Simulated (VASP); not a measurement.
**Y: single point with r2SCAN**

The system is Y.

```
Y
1.0
    -2.06271    2.06271    2.06271
     2.06271   -2.06271    2.06271
     2.06271    2.06271   -2.06271
Y
1
Direct
  0.00000 0.00000 0.00000
```

This isn't the form of Y at room conditions, which is hcp.

```
Program                : VASP 6.6.1
Task                   : single point
Functional             : r2SCAN
Potentials or basis    : VASP PAW PBE potentials, release 64 (Y_sv)
Cutoff                 : 520 eV
k mesh                 : 18 × 18 × 18
Occupations            : fermi-dirac, width 0.05 eV
Spin                   : collinear spin
Starting moments       : [0.256] μB
Dipole correction      : no
Further INCAR settings : ALGO = Normal; EDIFF = 1e-07; NBANDS = 16
```

```
Pressure                                              : -1.5 GPa
Net moment                                            : 0.00 μB per cell
Valence electrons inside the program's atomic spheres : Y 9.32
```

Levels at points of the mesh, in eV from the Fermi level:
Spin up:
```
           k point  band 2  band 3  band 4  band 5  band 6  band 7  band 8  band 9
(0.00, 0.00, 0.00)  -23.65  -23.65  -23.65   -4.93    1.90    1.90    1.90    3.63
(0.50, 0.00, 0.00)  -24.10  -23.79  -23.65   -1.92    0.40    0.40    3.60    4.18
(0.50, 0.50, 0.50)  -23.96  -23.96  -23.96   -1.41   -1.41    5.27    5.27    5.27
```
Spin down:
| k point | band 1 | band 2 | band 3 | band 4 | band 5 | band 6 | band 7 | band 8 | band 9 | band 10 |
| --- | --- | --- | --- | --- | --- | --- | --- | --- | --- | --- |
| (0.00, 0.00, 0.00) | -44.58 | -23.65 | -23.65 | -23.65 | -4.93 | 1.90 | 1.90 | 1.90 | 3.63 | 3.63 |
| (0.50, 0.00, 0.00) | -44.52 | -24.10 | -23.79 | -23.65 | -1.92 | 0.40 | 0.40 | 3.60 | 4.19 | 5.77 |
| (0.50, 0.50, 0.50) | -44.48 | -23.96 | -23.96 | -23.96 | -1.41 | -1.41 | 5.27 | 5.27 | 5.27 | 5.32 |

It took 16 min on 1 thread of Intel(R) Xeon(R) Platinum 8488C (Sapphire Rapids), with other jobs on the host, peak memory 0.33 GiB.

Caveat: the PAW data sets were made with another functional, which shifts forces and pressure a little.
